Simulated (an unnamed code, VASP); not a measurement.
## AgBr: VASP beside the unnamed code

```
Ag Br
1.0
     0.00000    2.87015    2.87015
     2.87015    0.00000    2.87015
     2.87015    2.87015    0.00000
Ag Br
1 1
Direct
  0.00000 0.00000 0.00000
  0.50000 0.50000 0.50000
```

Alike in both runs: functional SVWN5; k mesh 8 × 8 × 8; occupations fermi-dirac, width 0.05 eV; no spin polarisation.

```csv
,VASP,unnamed code
version,VASP 6.6.1,unnamed code
potentials or method,"VASP PAW PBE potentials, release 64 (Ag, Br)",unnamed-code PAW
plane-wave cutoff (eV),500,420
valence electrons in the cell,18,26
task,single point,band structure
```

```tsv
	VASP	unnamed code	unnamed code less VASP
gap on the k mesh at the Fermi level (eV)	0.38	0.38	-0.002
least direct gap on the mesh (eV)	2.31	2.31	0.000
pressure (GPa)	-4.3	-4.3	+0.01
```

VASP's potentials were made for PBE, not for SVWN5. VASP's potentials hold 18 valence electrons a cell and the unnamed code's 26, so a difference there can come from the potentials and not from the codes.

How long it took:

- unnamed code: 2.4 s of wall time on 2 threads of an AMD EPYC 7B13 (Zen 3), started by `dft run input.yaml --threads 2 --pin off --max-ram 5120MiB --backend cpu --events-out ev --progress --plain --runs-dir out`.

Each run was timed once on a shared host, so it is rough. A time includes anything else that the run computed. The unnamed code was a development build.
